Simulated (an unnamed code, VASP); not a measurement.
# TaN in VASP and in the unnamed code

```
Ta N
1.0
     2.93800    0.00000    0.00000
    -1.46900    2.54438    0.00000
     0.00000    0.00000    2.88300
Ta N
1 1
Direct
  0.28912 0.57824 0.34391
  0.00000 0.00000 0.00000
```

Alike in both runs: task single point; functional PBEsol; k mesh 18 × 18 × 16; occupations gaussian, width 0.15 eV; no spin polarisation.

|  | VASP | unnamed code |
| --- | --- | --- |
| version | VASP 6.6.1 | unnamed code |
| potentials or method | VASP PAW PBE potentials, release 64 (Ta_pv, N) | scalar-relativistic, plane waves, PAW |
| plane-wave cutoff (eV) | 520 | 420 |
| valence electrons in the cell | 16 | 18 |

|  | VASP | unnamed code | unnamed code less VASP |
| --- | --- | --- | --- |
| gap on the k mesh at the Fermi level (eV) | none | none | - |
| rms of the force components (eV/Å) | 5.692 | 5.574 | -0.1178 |

VASP's potentials were made for PBE, not for PBEsol. Atom by atom the forces differ by 0.120 eV/Å (rms over components). A gap of «none» marks a metal or a gap that the smearing closes. With one functional, cell and mesh, what is left measures potentials, basis and numerics. VASP's potentials hold 16 valence electrons a cell and the unnamed code's 18, so a difference there can come from the potentials and not from the codes.

Neither program's run includes spin-orbit coupling.

How long it took:

- unnamed code: 31 s of wall time on 1 thread of an Intel Xeon Platinum 8259CL (Skylake/Cascade Lake), started by `dft run input.yaml --threads 1 --pin off --max-ram 2560MiB --backend cpu --events-out ev --progress --plain --runs-dir out`.

Each run was timed once on a host shared with other jobs, which can slow it. A run may also have computed things that aren't shown. The unnamed code was a development build.
